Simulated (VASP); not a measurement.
# TlCrF4 (I4/mmm) in VASP: further runs

Runs on TlCrF4. Level: PBE. Tasks: single point, relaxation of cell and atoms.

Everything below comes from runs of VASP 6.6.1. Logs are shortened: lines on timing, memory, paths and dates and some standing lists are left out, and cuts for length are marked.

### 1 The cell of the first run

Symmetry: I4/mmm, No. 139, tetragonal system. The conventional cell has a = 6.500 Å, b = 6.500 Å, c = 7.000 Å, α = 90.00°, β = 90.00°, γ = 90.00°. Cr (site symmetry 4/mmm) has 16 F at 3.45 to 4.07 Å and 6 Tl at 3.50 to 4.60 Å within 4.6 Å. Within 2.8 Å of Tl (site symmetry 4/mmm) lie 4 F at 2.08 Å. F (site symmetry m2m) has 1 Tl at 2.08 Å and 1 F at 2.34 Å within 2.8 Å.

The cell was built from a structure type or drawn by symmetry, and may not be a known phase.

### 2 Single point, PBE, collinear spin, ferromagnetic start

Contents of INCAR:

```
SYSTEM = TlCrF4
ALGO     = Normal         ! electronic algorithm
EDIFF    = 1E-7           ! SCF threshold, eV
ENCUT    = 520            ! plane-wave cutoff, eV
GGA      = PE             ! functional
ISIF     = 2              ! what is computed and relaxed
ISMEAR   = 0              ! smearing method
ISPIN    = 2              ! spin polarisation
LASPH    = .TRUE.         ! aspherical terms in the spheres
LCHARG   = .FALSE.        ! write CHGCAR
LMAXMIX  = 4              ! l up to which the mixer works
LORBIT   = 11             ! projections on sites
LREAL    = .FALSE.        ! projectors in reciprocal space
LWAVE    = .FALSE.        ! write WAVECAR
MAGMOM   = 3 0 0 0 0 0    ! initial moments
NBANDS   = 40             ! bands
NELM     = 150            ! most SCF steps
PREC     = Accurate       ! precision mode
SIGMA    = 0.15           ! smearing width, eV
```

Contents of KPOINTS:

```
k-points
0
G
  3 3 3
  0 0 0
```

Contents of POSCAR:

```
TlCrF4
1.0
   -3.2499106872      3.2499106872      3.5002219836
    3.2499106872     -3.2499106872      3.5002219836
    3.2499106872      3.2499106872     -3.5002219836
Cr Tl F
1 1 4
Direct
    0.5000000000      0.5000000000      0.0000000000
    0.0000000000      0.0000000000      0.0000000000
    0.0000000000      0.3200483192      0.3200483192
    0.0000000000      0.6799516808      0.6799516808
    0.3200483192      0.0000000000      0.3200483192
    0.6799516808      0.0000000000      0.6799516808
```

Potentials or basis: VASP PAW PBE potentials, release 64 (Cr_pv, Tl_d, F).

Run with:

```bash
$ cat potpaw_PBE.64/Cr_pv/POTCAR potpaw_PBE.64/Tl_d/POTCAR potpaw_PBE.64/F/POTCAR > POTCAR
$ mpirun -np 1 vasp_std > vasp.out
```

OUTCAR:

```text
SYSTEM = TlCrF4
   EDIFF = 1E-7
   ENCUT = 520
   GGA = PE
   ISIF = 2
   ISMEAR = 0
   ISPIN = 2
   LASPH = .TRUE.
   LORBIT = 11
   LREAL = .FALSE.
   NELM = 150
   PREC = Accurate

 ion  position               nearest neighbor table
   1  0.500  0.500  0.000-   2 3.50   2 3.50
   2  0.000  0.000  0.000-   3 2.08   4 2.08   5 2.08   6 2.08   1 3.50   1 3.50
   3  0.000  0.320  0.320-   2 2.08
   4  0.000  0.680  0.680-   2 2.08
   5  0.320  0.000  0.320-   2 2.08
   6  0.680  0.000  0.680-   2 2.08

  LATTYP: Found a body centered tetragonal cell.
 ALAT       =     6.4998213744
 C/A-ratio  =     1.0770209770

  Lattice vectors:

 A1 = (  -3.2499106872,   3.2499106872,   3.5002219836)
 A2 = (   3.2499106872,  -3.2499106872,   3.5002219836)
 A3 = (   3.2499106872,   3.2499106872,  -3.5002219836)

Analysis of symmetry for initial positions (statically):
=====================================================================
 Subroutine PRICEL returns:
 Original cell was already a primitive cell.

 Routine SETGRP: Setting up the symmetry group for a
 body centered tetragonal supercell.

 Subroutine GETGRP returns: Found 16 space group operations
 (whereof 16 operations were pure point group operations)
 out of a pool of 16 trial point group operations.

The static configuration has the point symmetry D_4h.

Analysis of symmetry for dynamics (positions and initial velocities):
=====================================================================
 Subroutine PRICEL returns:
 Original cell was already a primitive cell.

 Routine SETGRP: Setting up the symmetry group for a
 body centered tetragonal supercell.

 Subroutine GETGRP returns: Found 16 space group operations
 (whereof 16 operations were pure point group operations)
 out of a pool of 16 trial point group operations.

The dynamic configuration has the point symmetry D_4h.

Analysis of structural, dynamic, and magnetic symmetry:
=====================================================================
 Subroutine PRICEL returns:
 Original cell was already a primitive cell.

 Routine SETGRP: Setting up the symmetry group for a
 body centered tetragonal supercell.

 Subroutine GETGRP returns: Found 16 space group operations
 (whereof 16 operations were pure point group operations)
 out of a pool of 16 trial point group operations.

The overall configuration has the point symmetry D_4h.

 Subroutine INISYM returns: Found 16 space group operations
 (whereof 16 operations are pure point group operations),
 and found     1 'primitive' translations

----------------------------------------------------------------------------------------

                                     Primitive cell

  volume of cell :     147.8763

  direct lattice vectors                    reciprocal lattice vectors
    -3.249910687  3.249910687  3.500221984     0.000000000  0.153850382  0.142848083
     3.249910687 -3.249910687  3.500221984     0.153850382  0.000000000  0.142848083
     3.249910687  3.249910687 -3.500221984     0.153850382  0.153850382  0.000000000

  length of vectors
     5.777144008  5.777144008  5.777144008     0.209941694  0.209941694  0.217577296

  position of ions in fractional coordinates (direct lattice)
     0.500000000  0.500000000  0.000000000
     0.000000000  0.000000000  0.000000000
     0.000000000  0.320048319  0.320048319
     0.000000000  0.679951681  0.679951681
     0.320048319  0.000000000  0.320048319
     0.679951681  0.000000000  0.679951681

  ion indices of the primitive-cell ions
   primitive index   ion index
                 1           1
                 2           2
                 3           3
                 4           4
                 5           5
                 6           6

----------------------------------------------------------------------------------------

 KPOINTS: k-points

Automatic generation of k-mesh.
 Grid dimensions read from file:
 generate k-points for:    3    3    3

 Generating k-lattice:

  Cartesian coordinates                     Fractional coordinates (reciprocal lattice)
     0.000000000  0.051283461  0.047616028     0.333333333  0.000000000 -0.000000000
     0.051283461  0.000000000  0.047616028     0.000000000  0.333333333 -0.000000000
     0.051283461  0.051283461  0.000000000     0.000000000  0.000000000  0.333333333

  Length of vectors
     0.069980565  0.069980565  0.072525765

  Shift w.r.t. Gamma in fractional coordinates (k-lattice)
     0.000000000  0.000000000  0.000000000

 Subroutine IBZKPT returns following result:
 ===========================================

 Found      6 irreducible k-points:

 Following reciprocal coordinates:
            Coordinates               Weight
  0.000000  0.000000  0.000000      1.000000
  0.333333  0.000000 -0.000000      8.000000
  0.333333  0.333333 -0.000000      8.000000
 -0.333333  0.333333  0.000000      4.000000
 -0.333333  0.333333  0.333333      4.000000
 -0.333333 -0.333333  0.333333      2.000000
   k-points           NKPTS =      6   k-points in BZ     NKDIM =      6   number of bands    NBANDS=     40
   number of dos      NEDOS =    301   number of ions     NIONS =      6
   total plane-waves  NPLWV = 110592
   dimension x,y,z NGX =    48 NGY =   48 NGZ =   48
   dimension x,y,z NGXF=    96 NGYF=   96 NGZF=   96
   ions per type =               1   1   4
   NGX,Y,Z   is equivalent  to a cutoff of  13.81, 13.81, 13.81 a.u.
   NGXF,Y,Z  is equivalent  to a cutoff of  27.63, 27.63, 27.63 a.u.
 SYSTEM =  TlCrF4
   PREC   = accura    normal or accurate (medium, high low for compatibility)
   ISTART =      0    job   : 0-new  1-cont  2-samecut
   ICHARG =      2    charge: 1-file 2-atom 10-const
   ISPIN  =      2    spin polarized calculation?
   LNONCOLLINEAR =      F non collinear calculations
   LSORBIT =      F    spin-orbit coupling
   LASPH  =      T    aspherical Exc in radial PAW
   ENCUT  =  520.0 eV  38.22 Ry    6.18 a.u.  10.74 10.74 10.74*2*pi/ulx,y,z
   NELM   =    150;   NELMIN=  2; NELMDL= -5     # of ELM steps
   EDIFF  = 0.1E-06   stopping-criterion for ELM
   LREAL  =      F    real-space projection
   EDIFFG = 0.1E-05   stopping-criterion for IOM
   NSW    =      0    number of steps for IOM
   IBRION =     -1    ionic relax: 0-MD 1-quasi-New 2-CG
   NFREE  =      0    steps in history (QN), initial steepest desc. (CG)
   ISIF   =      2    stress and relaxation
   ISYM   =      2    0-nonsym 1-usesym 2-fastsym
   POTIM  = 0.5000    time-step for ionic-motion
   TEBEG  =    0.0;   TEEND  =   0.0 temperature during run
   PSTRESS=    0.0 pullay stress
   NELECT =      53.0000    total number of electrons
   NUPDOWN=      -1.0000    fix difference up-down
   EMIN   =  10.00;   EMAX   =-10.00  energy-range for DOS
   EFERMI =   0.00;   METHOD = LEGACY
   ISMEAR =     0;   SIGMA  =   0.15  broadening in eV -4-tet -1-fermi 0-gaus
   EFERMI_NEDOS =   21; number of points for ismear=-14 and -15
   IALGO  =     38    algorithm
   IMIX   =      4    mixing-type and parameters
     AMIX     =   0.40;   BMIX     =  1.00
     AMIX_MAG =   1.60;   BMIX_MAG =  1.00
  volume/ion in A,a.u.               =      24.65       166.32
  Fermi-wavevector in a.u.,A,eV,Ry     =   1.162878  2.197520 18.398943  1.352284
  Thomas-Fermi vector in A             =   2.299434
   LORBIT       =     11    0 simple, 1 ext, 2 COOP (PROOUT), +10 PAW based schemes
   GGA     = PE    functional components
   LHFCALC =     F    Hartree Fock is set to
   AEXX    =    0.0000 exact exchange contribution
   IVDW    =     0    specifies the selected vdW correction
   LEPSILON=     F    determine dielectric tensor
   LRPA    =     F    only Hartree local field effects (RPA)
 spin polarized calculation
 Gauss-broadening in eV      SIGMA  =   0.15
  energy-cutoff  :      520.00
  volume of cell :      147.88
 maximum number of plane-waves:      3997
 NGX is ok and might be reduce to    48
   NGX = 21   NGY = 21   NGZ = 21

 number of electron      53.0000013 magnetization       4.9916941

 Free energy of the ion-electron system (eV)
  ---------------------------------------------------
  ext. energy  EPLUGINS =         0.00000000
  ---------------------------------------------------
  free energy    TOTEN  =       -23.66348811 eV

  energy without entropy =      -23.65234388  energy(sigma->0) =      -23.65791600

 E-fermi :  -0.6511     XC(G=0):  -7.2064

 val. band max:       -0.8279842734   @ k =   0.0000   0.0000   0.0000
 cond. band min:      -0.5222120861   @ k =   0.0000   0.0000   0.0000
 fundamental gap:      0.3057721873
 Fermi energy:        -0.6511275754

 spin component 1

 k-point     1 :       0.0000    0.0000    0.0000
  band No.  band energies     occupation
      1     -44.0228      1.00000
      2     -43.8488      1.00000
      3     -43.8488      1.00000
      4     -22.6406      1.00000
      5     -22.4511      1.00000
      6     -22.0477      1.00000
[... 235 lines left out ...]
     37       8.0356      0.00000
     38       8.0356      0.00000
 Fermi energy:        -0.6511275754

 spin component 2

 k-point     1 :       0.0000    0.0000    0.0000
  band No.  band energies     occupation
      1     -39.8374      1.00000
      2     -39.4376      1.00000
      3     -39.4376      1.00000
      4     -22.6222      1.00000
      5     -22.4320      1.00000
      6     -22.0280      1.00000
[... 235 lines left out ...]
     37       8.6774      0.00000
     38       8.8660      0.00000
 [bands above 38 left out]

------------------------ aborting loop because EDIFF is reached ----------------------------------------

  FORCE on cell =-STRESS in cart. coord.  units (eV):
  Direction    XX          YY          ZZ          XY          YZ          ZX
  --------------------------------------------------------------------------------------
  -------------------------------------------------------------------------------------
  Total        0.1123617      0.1123617      0.2949437      0.0000000      0.0000000     -0.0000000
  in kB        1.2173917      1.2173917      3.1955916      0.0000000      0.0000000     -0.0000000
  external PRESSURE =       1.8767917 kB  Pullay stress =       0.0000000 kB

 VOLUME and BASIS-vectors are now :
 -----------------------------------------------------------------------------
  energy-cutoff  :      520.00
  volume of cell :      147.88
      direct lattice vectors                 reciprocal lattice vectors
    -3.249910687  3.249910687  3.500221984     0.000000000  0.153850382  0.142848083
     3.249910687 -3.249910687  3.500221984     0.153850382  0.000000000  0.142848083
     3.249910687  3.249910687 -3.500221984     0.153850382  0.153850382  0.000000000

 POSITION                                       TOTAL-FORCE (eV/Angst)
 -----------------------------------------------------------------------------------
      0.00000      0.00000      3.50022         0.000000      0.000000     -0.000000
      0.00000      0.00000      0.00000         0.000000      0.000000      0.000000
      2.08026      0.00000      0.00000         0.087159      0.000000     -0.000000
      4.41956      0.00000      0.00000        -0.087159      0.000000      0.000000
      0.00000      2.08026      0.00000        -0.000000      0.087159     -0.000000
      0.00000      4.41956      0.00000         0.000000     -0.087159      0.000000
 -----------------------------------------------------------------------------------
    total drift:                                0.000000      0.000000     -0.000000

  FREE ENERGIE OF THE ION-ELECTRON SYSTEM (eV)
  ---------------------------------------------------
  free  energy   TOTEN  =       -23.6634881119 eV

  energy  without entropy=      -23.6523438833  energy(sigma->0) =      -23.65791600

 total charge

# of ion       s       p       d       tot
------------------------------------------
    1        0.055   5.987   4.317  10.360
    2        0.832   0.488   9.838  11.159
    3        1.748   4.267   0.000   6.016
    4        1.748   4.267   0.000   6.016
    5        1.748   4.267   0.000   6.016
    6        1.748   4.267   0.000   6.016
--------------------------------------------------
tot          7.881  23.544  14.155  45.581

 magnetization (x)

# of ion       s       p       d       tot
------------------------------------------
    1        0.042   0.004   4.306   4.353
    2        0.000   0.011   0.008   0.019
    3        0.001   0.009   0.000   0.010
    4        0.001   0.009   0.000   0.010
    5        0.001   0.009   0.000   0.010
    6        0.001   0.009   0.000   0.010
--------------------------------------------------
tot          0.045   0.052   4.314   4.411
```

Run time: 6 min. Hardware: 1 thread of Intel Xeon Platinum 8488C (Sapphire Rapids), shared host; peak memory 0.43 GiB.

Results:

- Free energy: -23.6635 eV
- Pressure: 0.2 GPa
- Largest force: 0.087 eV/Å
- Net moment: 4.99 μB per cell
- Site moments: Cr +4.35; Tl +0.02; F +0.01 μB
- Valence electrons inside the program's atomic spheres: Cr 10.36; Tl 11.16; F 6.02

Forces on the atoms (eV/Å):
```
Cr   0.000  0.000  0.000
Tl   0.000  0.000  0.000
F    0.087  0.000  0.000
F   -0.087  0.000  0.000
F    0.000  0.087  0.000
F    0.000 -0.087  0.000
```

Stress tensor (GPa, compression positive):
```
0.12 0.00 0.00
0.00 0.12 0.00
0.00 0.00 0.32
```

Levels at points of the mesh, in eV from the Fermi level:
Spin up:
```tsv
k point	band 26	band 27	band 28	band 29	band 30	band 31	band 32	band 33
(0.00, 0.00, 0.00)	-0.55	-0.55	-0.21	-0.20	-0.18	2.32	2.84	5.98
```
Spin down:
```csv
k point,band 20,band 21,band 22,band 23,band 24,band 25,band 26,band 27,band 28,band 29
"(0.00, 0.00, 0.00)",-2.59,-2.33,-2.33,-2.31,-2.08,0.13,3.11,3.12,3.36,3.36
```

Caveat: the k points lie up to 0.44 Å⁻¹ apart; spin-orbit coupling is left out, which moves the levels of the heavy elements; a cell with one magnetic atom can't hold antiferromagnetic order, which such compounds often take; semilocal functionals often make such compounds metallic where correlation or magnetic order opens a gap, which also shifts bond lengths.

(Part 1 of 2 ends here.)
